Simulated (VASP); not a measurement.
Wanted: the native input for a VASP 6.6.1 run.

- Task: single point
- Functional: LDA
- Potentials or basis: VASP PAW LDA potentials, release 64 (La, P)
- Cutoff: 500 eV
- k mesh: 6 × 6 × 6
- Occupations: gaussian, width 0.1 eV
- Spin: no spin polarisation
- Dipole correction: no
- Further INCAR settings: ALGO = Normal; EDIFF = 1e-06; NBANDS = 15

The structure of LaP lies in POSCAR:

```
LaP
1.0
    0.0000000000      3.0125000000      3.0125000000
    3.0125000000      0.0000000000      3.0125000000
    3.0125000000      3.0125000000      0.0000000000
La P
1 1
Direct
    0.0000000000      0.0000000000      0.0000000000
    0.5000000000      0.5000000000      0.5000000000
```

These files were run (other wordings do the same):

INCAR

```
PREC = Accurate
ENCUT = 500
EDIFF = 1E-6
ISMEAR = 0
SIGMA = 0.1
LREAL = False
LASPH = True
NELM = 200
ALGO = Normal
ISIF = 2
LWAVE = False
LCHARG = False
GGA = CA
NBANDS = 15
GGA_COMPAT = False
LMAXMIX = 6
```

KPOINTS

```
Automatic mesh
0
Gamma
  6 6 6
```

Potentials or basis: VASP PAW LDA potentials, release 64 (La, P).

Launch:

```console
$ cat potpaw_LDA.64/La/POTCAR potpaw_LDA.64/P/POTCAR > POTCAR
$ mpirun -np 1 vasp_std > vasp.out
```

Results of the run:

```yaml
Pressure: -3.2 GPa
Band_gap_on_the_k_mesh: zero (bands 8 and 9 overlap by 0.20 eV)
```

Caveat: the cell stands under tension; semilocal functionals underestimate gaps, and a narrow one can read as zero; spin-orbit coupling is left out, which moves the levels of the heavy elements.

Run time: 17 s on 1 thread of Intel Xeon 8481C, on a shared host, peak memory 0.16 GiB.
